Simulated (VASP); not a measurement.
# Sn (Fd-3m) in VASP: further runs

Runs on Sn. Level: r2SCAN. Tasks: single point.

Everything below comes from runs of VASP 6.6.1. Logs are shortened: lines on timing, memory, paths and dates and some standing lists are left out, and cuts for length are marked.

## 1. The cell of the first run

Symmetry: Fd-3m, No. 227, cubic system. Conventional cell: a = 6.568 Å, b = 6.568 Å, c = 6.568 Å, α = 90.00°, β = 90.00°, γ = 90.00°. Sn (site symmetry -43m) has 4 Sn at 2.84 Å within 3.7 Å.

This isn't the form of Sn at room conditions, which is tetragonal (white tin).

## 2. Single point, r2SCAN

Input file POSCAR:

```
Sn
1.0
    0.0000000000      3.2840539893      3.2840539893
    3.2840539893      0.0000000000      3.2840539893
    3.2840539893      3.2840539893      0.0000000000
Sn
2
Direct
    0.5000000000      0.5000000000      0.5000000000
    0.7500000000      0.7500000000      0.7500000000
```

Input file INCAR.step1:

```
SYSTEM = Sn
  PREC = Accurate
  ENCUT = 520
  ISMEAR = 0
  SIGMA = 1.0
  LREAL = .FALSE.
  LASPH = .TRUE.
  NELM = 60
  NBANDS = 21
  GGA = PE
  ALGO = Normal
  EDIFF = 1E-4
  LWAVE = .TRUE.
  LCHARG = .FALSE.
```

Input file INCAR.step2:

```
SYSTEM = Sn
  PREC = Accurate
  ENCUT = 520
  EDIFF = 1E-7
  ISMEAR = 0
  SIGMA = 1.0
  LREAL = .FALSE.
  LASPH = .TRUE.
  NELM = 60
  ALGO = Normal
  ISIF = 2
  LWAVE = .FALSE.
  LCHARG = .FALSE.
  METAGGA = R2SCAN
  LMIXTAU = .TRUE.
  NBANDS = 21
  ISTART = 1
```

Input file KPOINTS:

```
regular mesh
0
G
  8 8 8
  0 0 0
```

Potentials or basis: VASP PAW PBE potentials, release 64 (Sn_d).

Command:

```
$ cat potpaw_PBE.64/Sn_d/POTCAR > POTCAR
$ cp INCAR.step1 INCAR
$ mpirun -np 1 vasp_std > vasp.out
$ cp INCAR.step2 INCAR
$ mpirun -np 1 vasp_std > vasp.out
```

OUTCAR:

```text
SYSTEM = Sn
   PREC = Accurate
   ENCUT = 520
   EDIFF = 1E-7
   ISMEAR = 0
   LREAL = .FALSE.
   LASPH = .TRUE.
   NELM = 60
   ISIF = 2
   METAGGA = R2SCAN
   ISTART = 1

 ion  position               nearest neighbor table
   1  0.500  0.500  0.500-   2 2.84   2 2.84   2 2.84   2 2.84
   2  0.750  0.750  0.750-   1 2.84   1 2.84   1 2.84   1 2.84

  LATTYP: Found a face centered cubic cell.
 ALAT       =     6.5681079786

  Lattice vectors:

 A1 = (   0.0000000000,   3.2840539893,   3.2840539893)
 A2 = (   3.2840539893,   0.0000000000,   3.2840539893)
 A3 = (   3.2840539893,   3.2840539893,   0.0000000000)

Analysis of symmetry for initial positions (statically):
=====================================================================
 Subroutine PRICEL returns:
 Original cell was already a primitive cell.

 Routine SETGRP: Setting up the symmetry group for a
 face centered cubic supercell.

 Subroutine GETGRP returns: Found 48 space group operations
 (whereof 24 operations were pure point group operations)
 out of a pool of 48 trial point group operations.

The static configuration has the point symmetry T_d .
 The point group associated with its full space group is O_h .

Analysis of symmetry for dynamics (positions and initial velocities):
=====================================================================
 Subroutine PRICEL returns:
 Original cell was already a primitive cell.

 Routine SETGRP: Setting up the symmetry group for a
 face centered cubic supercell.

 Subroutine GETGRP returns: Found 48 space group operations
 (whereof 24 operations were pure point group operations)
 out of a pool of 48 trial point group operations.

The dynamic configuration has the point symmetry T_d .
 The point group associated with its full space group is O_h .

 Subroutine INISYM returns: Found 48 space group operations
 (whereof 24 operations are pure point group operations),
 and found     1 'primitive' translations

----------------------------------------------------------------------------------------

                                     Primitive cell

  volume of cell :      70.8371

  direct lattice vectors                    reciprocal lattice vectors
     0.000000000  3.284053989  3.284053989    -0.152250847  0.152250847  0.152250847
     3.284053989  0.000000000  3.284053989     0.152250847 -0.152250847  0.152250847
     3.284053989  3.284053989  0.000000000     0.152250847  0.152250847 -0.152250847

  length of vectors
     4.644353691  4.644353691  4.644353691     0.263706202  0.263706202  0.263706202

  position of ions in fractional coordinates (direct lattice)
     0.500000000  0.500000000  0.500000000
     0.750000000  0.750000000  0.750000000

  ion indices of the primitive-cell ions
   primitive index   ion index
                 1           1
                 2           2

----------------------------------------------------------------------------------------

 KPOINTS: regular mesh

Automatic generation of k-mesh.
 Grid dimensions read from file:
 generate k-points for:    8    8    8

 Generating k-lattice:

  Cartesian coordinates                     Fractional coordinates (reciprocal lattice)
    -0.019031356  0.019031356  0.019031356     0.125000000  0.000000000  0.000000000
     0.019031356 -0.019031356  0.019031356     0.000000000  0.125000000  0.000000000
     0.019031356  0.019031356 -0.019031356     0.000000000  0.000000000  0.125000000

  Length of vectors
     0.032963275  0.032963275  0.032963275

  Shift w.r.t. Gamma in fractional coordinates (k-lattice)
     0.000000000  0.000000000  0.000000000

 Subroutine IBZKPT returns following result:
 ===========================================

 Found     29 irreducible k-points:

 Following reciprocal coordinates:
            Coordinates               Weight
  0.000000  0.000000  0.000000      1.000000
  0.125000  0.000000  0.000000      8.000000
  0.250000  0.000000  0.000000      8.000000
  0.375000  0.000000  0.000000      8.000000
  0.500000  0.000000  0.000000      4.000000
  0.125000  0.125000  0.000000      6.000000
[... 16 lines left out ...]
  0.500000  0.250000  0.125000     48.000000
 -0.375000  0.250000  0.125000     24.000000
 [... further k-points ...]
   k-points           NKPTS =     29   k-points in BZ     NKDIM =     29   number of bands    NBANDS=     21
   number of dos      NEDOS =    301   number of ions     NIONS =      2
   total plane-waves  NPLWV =  46656
   dimension x,y,z NGX =    36 NGY =   36 NGZ =   36
   dimension x,y,z NGXF=    72 NGYF=   72 NGZF=   72
   ions per type =               2
   NGX,Y,Z   is equivalent  to a cutoff of  12.89, 12.89, 12.89 a.u.
   NGXF,Y,Z  is equivalent  to a cutoff of  25.77, 25.77, 25.77 a.u.
 SYSTEM =  Sn
   PREC   = accura    normal or accurate (medium, high low for compatibility)
   ISTART =      1    job   : 0-new  1-cont  2-samecut
   ICHARG =      0    charge: 1-file 2-atom 10-const
   ISPIN  =      1    spin polarized calculation?
   LNONCOLLINEAR =      F non collinear calculations
   LSORBIT =      F    spin-orbit coupling
   LASPH  =      T    aspherical Exc in radial PAW
   ENCUT  =  520.0 eV  38.22 Ry    6.18 a.u.   8.64  8.64  8.64*2*pi/ulx,y,z
   NELM   =     60;   NELMIN=  2; NELMDL=  0     # of ELM steps
   EDIFF  = 0.1E-06   stopping-criterion for ELM
   LREAL  =      F    real-space projection
   EDIFFG = 0.1E-05   stopping-criterion for IOM
   NSW    =      0    number of steps for IOM
   IBRION =     -1    ionic relax: 0-MD 1-quasi-New 2-CG
   NFREE  =      0    steps in history (QN), initial steepest desc. (CG)
   ISIF   =      2    stress and relaxation
   ISYM   =      2    0-nonsym 1-usesym 2-fastsym
   POTIM  = 0.5000    time-step for ionic-motion
   TEBEG  =    0.0;   TEEND  =   0.0 temperature during run
   PSTRESS=    0.0 pullay stress
   NELECT =      28.0000    total number of electrons
   NUPDOWN=      -1.0000    fix difference up-down
   EMIN   =  10.00;   EMAX   =-10.00  energy-range for DOS
   EFERMI =   0.00;   METHOD = LEGACY
   ISMEAR =     0;   SIGMA  =   1.00  broadening in eV -4-tet -1-fermi 0-gaus
   EFERMI_NEDOS =   21; number of points for ismear=-14 and -15
   IALGO  =     38    algorithm
   IMIX   =      4    mixing-type and parameters
     AMIX     =   0.40;   BMIX     =  1.00
     AMIX_MAG =   1.60;   BMIX_MAG =  1.00
  volume/ion in A,a.u.               =      35.42       239.02
  Fermi-wavevector in a.u.,A,eV,Ry     =   1.201454  2.270419 19.639904  1.443492
  Thomas-Fermi vector in A             =   2.337263
   LORBIT       =      0    0 simple, 1 ext, 2 COOP (PROOUT), +10 PAW based schemes
   METAGGA = R2SCAN    functional components
   LHFCALC =     F    Hartree Fock is set to
   AEXX    =    0.0000 exact exchange contribution
   IVDW    =     0    specifies the selected vdW correction
   LEPSILON=     F    determine dielectric tensor
   LRPA    =     F    only Hartree local field effects (RPA)
 non-spin polarized calculation
 Gauss-broadening in eV      SIGMA  =   1.00
  energy-cutoff  :      520.00
  volume of cell :       70.84
 maximum number of plane-waves:      1924
   NGX = 17   NGY = 17   NGZ = 17

 number of electron      27.9999984 magnetization

 Free energy of the ion-electron system (eV)
  ---------------------------------------------------
  ext. energy  EPLUGINS =         0.00000000
  ---------------------------------------------------
  free energy    TOTEN  =       -49.55675568 eV

  energy without entropy =      -49.34638019  energy(sigma->0) =      -49.45156794

 E-fermi :   5.2257     XC(G=0):  -9.4305

 val. band max:        5.1912129127   @ k =   0.0000   0.0000   0.0000
 cond. band min:       5.2510593557   @ k =   0.5000   0.0000   0.0000
 fundamental gap:      0.0598464430
 Fermi energy:         5.2257208891

 k-point     1 :       0.0000    0.0000    0.0000
  band No.  band energies     occupation
      1     -17.1480      2.00000
      2     -17.1480      2.00000
      3     -17.1480      2.00000
      4     -17.0858      2.00000
      5     -17.0858      2.00000
      6     -16.7915      2.00000
[... 13 lines left out ...]
     20      13.3740      0.00000
     21      13.3740      0.00000

 k-point     2 :       0.1250    0.0000    0.0000
  band No.  band energies     occupation
      1     -17.1582      2.00000
      2     -17.1582      2.00000
      3     -17.1444      2.00000
      4     -17.0713      2.00000
      5     -17.0713      2.00000
      6     -16.8094      2.00000
[... 13 lines left out ...]
     20      12.5673      0.00000
     21      12.5673      0.00000

 k-point     3 :       0.2500    0.0000    0.0000
  band No.  band energies     occupation
      1     -17.1726      2.00000
      2     -17.1726      2.00000
      3     -17.1355      2.00000
      4     -17.0475      2.00000
      5     -17.0475      2.00000
      6     -16.8294      2.00000
[... 13 lines left out ...]
     20      12.3506      0.00000
     21      12.3506      0.00000

 k-point     4 :       0.3750    0.0000    0.0000
  band No.  band energies     occupation
      1     -17.1808      2.00000
      2     -17.1808      2.00000
      3     -17.1262      2.00000
      4     -17.0317      2.00000
      5     -17.0317      2.00000
      6     -16.8404      2.00000
[... 13 lines left out ...]
     20      13.1894      0.00000
     21      13.1894      0.00000

 k-point     5 :       0.5000    0.0000    0.0000
  band No.  band energies     occupation
      1     -17.1832      2.00000
      2     -17.1832      2.00000
      3     -17.1221      2.00000
      4     -17.0270      2.00000
      5     -17.0270      2.00000
      6     -16.8432      2.00000
[... 13 lines left out ...]
     20      14.3288      0.00000
     21      14.3645      0.00000
[... 382 lines left out ...]
     20      14.7604      0.00000
     21      15.9276      0.00000

 k-point    22 :       0.3750    0.2500    0.1250
  band No.  band energies     occupation
      1     -17.1865      2.00000
      2     -17.1856      2.00000
      3     -17.1218      2.00000
      4     -17.0362      2.00000
      5     -16.9995      2.00000
      6     -16.8998      2.00000
[... 13 lines left out ...]
     20      13.5052      0.00000
     21      13.8225      0.00000

 k-point    23 :       0.5000    0.2500    0.1250
  band No.  band energies     occupation
      1     -17.2047      2.00000
      2     -17.1935      2.00000
      3     -17.0912      2.00000
      4     -17.0150      2.00000
      5     -16.9811      2.00000
      6     -16.9130      2.00000
[... 13 lines left out ...]
     20      13.2576      0.00000
     21      14.5866      0.00000

 k-point    24 :      -0.3750    0.2500    0.1250
  band No.  band energies     occupation
      1     -17.2119      2.00000
      2     -17.1958      2.00000
      3     -17.0769      2.00000
      4     -16.9996      2.00000
      5     -16.9825      2.00000
      6     -16.9075      2.00000
[... 13 lines left out ...]
     20      14.1266      0.00000
     21      14.5908      0.00000

 [... further k-points ...]
[... 5 lines left out ...]
  --------------------------------------------------------------------------------------
  -------------------------------------------------------------------------------------
  Total        0.1890601      0.1890601      0.1890601     -0.0000000      0.0000000      0.0000000
  in kB        4.2761177      4.2761177      4.2761177     -0.0000000      0.0000000      0.0000000
  external PRESSURE =       4.2761177 kB  Pullay stress =       0.0000000 kB

 VOLUME and BASIS-vectors are now :
 -----------------------------------------------------------------------------
  energy-cutoff  :      520.00
  volume of cell :       70.84
      direct lattice vectors                 reciprocal lattice vectors
     0.000000000  3.284053989  3.284053989    -0.152250847  0.152250847  0.152250847
     3.284053989  0.000000000  3.284053989     0.152250847 -0.152250847  0.152250847
     3.284053989  3.284053989  0.000000000     0.152250847  0.152250847 -0.152250847

 POSITION                                       TOTAL-FORCE (eV/Angst)
 -----------------------------------------------------------------------------------
      3.28405      3.28405      3.28405         0.000000      0.000000      0.000000
      4.92608      4.92608      4.92608        -0.000000     -0.000000     -0.000000
 -----------------------------------------------------------------------------------
    total drift:                                0.000000      0.000000      0.000000

  FREE ENERGIE OF THE ION-ELECTRON SYSTEM (eV)
  ---------------------------------------------------
  free  energy   TOTEN  =       -49.5567556810 eV

  energy  without entropy=      -49.3463801921  energy(sigma->0) =      -49.45156794
```

Wall time 90 s (1 thread of Intel Xeon 8481C, shared host); peak memory 0.23 GiB.

What came out:

```yaml
Free_energy: -49.5568 eV
Pressure: 0.4 GPa
Band_gap_on_the_k_mesh: zero (filled and empty bands touch)
```

Levels at points of the mesh, in eV from the Fermi level:
```
           k point  band 12  band 13  band 14  band 15  band 16  band 17
(0.00, 0.00, 0.00)    -0.67    -0.03    -0.03    -0.03     2.18     2.18
(0.50, 0.00, 0.00)    -6.49    -1.25    -1.25     0.03     3.32     3.32
(0.50, 0.50, 0.00)    -7.77    -2.59    -2.59     0.92     0.92     7.88
```

Caveat: so wide a smearing shifts energies and pressures; the PAW data sets were made with another functional, which shifts forces and pressure a little; spin-orbit coupling is left out, which moves the levels of the heavy elements.

## 3. Single point, r2SCAN

POSCAR is that of step 2.

Input file INCAR.step1:

```
  PREC = Accurate
  ENCUT = 520
  ISMEAR = 1
  SIGMA = 0.03
  LREAL = F
  LASPH = T
  NELM = 100
  NBANDS = 21
  GGA = PE
  ALGO = Normal
  EDIFF = 1E-4
  LWAVE = T
  LCHARG = F
```

Input file INCAR.step2:

```
  PREC = Accurate
  ENCUT = 520
  EDIFF = 1E-6
  ISMEAR = 1
  SIGMA = 0.03
  LREAL = F
  LASPH = T
  NELM = 100
  ALGO = Normal
  ISIF = 2
  LWAVE = F
  LCHARG = T
  METAGGA = R2SCAN
  LMIXTAU = T
  LELF = T
  LVHAR = T
  NBANDS = 21
  ISTART = 1
```

Input file KPOINTS:

```
Automatic mesh
0
Gamma
  8 8 8
```

Potentials or basis: VASP PAW PBE potentials, release 64 (Sn_d).

Command:

```
$ cat potpaw_PBE.64/Sn_d/POTCAR > POTCAR
$ cp INCAR.step1 INCAR
$ mpirun -np 1 vasp_std > vasp.out
$ cp INCAR.step2 INCAR
$ mpirun -np 1 vasp_std > vasp.out
```

It took 74 s on 1 thread of Intel Xeon 8481C, shared host; peak memory 0.22 GiB.

It converged, with:

* Free energy: -49.4878 eV
* Pressure: -0.1 GPa
* Band gap on the k mesh: zero (filled and empty bands touch)

Levels at points of the mesh, in eV from the Fermi level:
| k point | band 10 | band 11 | band 12 | band 13 | band 14 | band 15 | band 16 | band 17 | band 18 | band 19 |
| --- | --- | --- | --- | --- | --- | --- | --- | --- | --- | --- |
| (0.00, 0.00, 0.00) | -21.97 | -10.90 | -0.63 | -0.01 | -0.01 | -0.01 | 2.21 | 2.21 | 2.21 | 5.35 |
| (0.50, 0.00, 0.00) | -21.93 | -9.25 | -6.47 | -1.22 | -1.22 | 0.05 | 3.34 | 3.34 | 5.95 | 8.74 |
| (0.50, 0.50, 0.00) | -21.91 | -7.74 | -7.74 | -2.57 | -2.57 | 0.94 | 0.94 | 7.91 | 7.91 | 9.56 |

Caveat: the PAW data sets were made with another functional, which shifts forces and pressure a little; spin-orbit coupling is left out, which moves the levels of the heavy elements.

(Part 1 of 2 ends here.)

The gap in the log of VASP goes by the Fermi energy; the results here count the filled bands.